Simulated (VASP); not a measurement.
Se, 6 atoms in the cell. It takes space group R-3 (No. 148, trigonal). The conventional cell has a = 10.869 Å, b = 10.869 Å, c = 4.429 Å, α = 90.00°, β = 90.00°, γ = 120.00°. Se (site symmetry 1) has 5 Se at 2.43 to 3.24 Å within 3.3 Å. 

| Item | Value |
| --- | --- |
| Program | VASP 6.6.1 |
| Task | single point |
| Functional | PBE |
| Dispersion | D3(BJ) |
| Potentials or basis | VASP PAW PBE potentials, release 64 (Se) |
| Cutoff | 520 eV |
| k mesh | 9 × 9 × 9 |
| Occupations | gaussian, width 0.02 eV |
| Spin | no spin polarisation |
| Dipole correction | no |
| Further INCAR settings | ALGO = Normal; EDIFF = 1e-06; NBANDS = 27 |

Potentials or basis: VASP PAW PBE potentials, release 64 (Se).

The run is started by

```sh
$ cat potpaw_PBE.64/Se/POTCAR > POTCAR
$ mpirun -np 1 vasp_std > vasp.out
```

Hardware: 1 thread of Intel(R) Xeon(R) 6975P-C (Granite Rapids) (shared host).

Question: How long does it take, and how much memory?

Answer: Wall time 3.3 min on 1 thread of Intel(R) Xeon(R) 6975P-C (Granite Rapids) (shared host), peak memory 0.55 GiB. Counts: scf iterations 12, k points 125.
